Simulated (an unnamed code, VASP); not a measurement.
## In3H2: VASP beside the unnamed code

```
CELL_PARAMETERS angstrom
3.57157 0.00000 0.00000
-1.78579 3.09307 0.00000
0.00000 0.00000 8.52332
ATOMIC_POSITIONS crystal
In 0.00000 0.00000 0.00000
In 0.33333 0.66667 0.65565
In 0.66667 0.33333 0.34435
H 0.33333 0.66667 0.25094
H 0.66667 0.33333 0.74906
```

Alike in both runs: functional PBE; k mesh 12 × 12 × 6; occupations gaussian, width 0.1 eV; no spin polarisation.

The unnamed code relaxed the structure, and its values are those at the end. VASP's run is a single point on that final structure, the one shown.

|  | VASP | unnamed code |
| --- | --- | --- |
| version | VASP 6.6.1 | unnamed code |
| potentials or method | VASP PAW PBE potentials, release 64 (In_d, H) | scalar-relativistic, plane waves, PAW |
| plane-wave cutoff (eV) | 520 | 420 |
| valence electrons in the cell | 41 | 41 |

```tsv
	VASP	unnamed code	unnamed code less VASP
gap on the k mesh at the Fermi level (eV)	none	none	-
pressure (GPa)	-0.1	0.0	+0.06
```

A gap of «none» marks a metal or a gap that the smearing closes.

Time and hardware:

|  | VASP | unnamed code |
| --- | --- | --- |
| wall time | not given | 125 s |
| run on | 1 core | 1 thread |
| processor | Intel Xeon Platinum 8488C (Sapphire Rapids) | Intel Xeon Platinum 8259CL (Skylake/Cascade Lake) |
| launch command | `mpirun -np 1 vasp_std > vasp.out` | `dft run input.yaml --threads 1 --pin off --max-ram 2560MiB --backend cpu --events-out ev --progress --plain --runs-dir out` |

Each time is that of a single run on a shared host, so it is rough. The unnamed code's time covers its whole relaxation, of 7 steps. The unnamed code was a development build. These times show the scale of the cost.
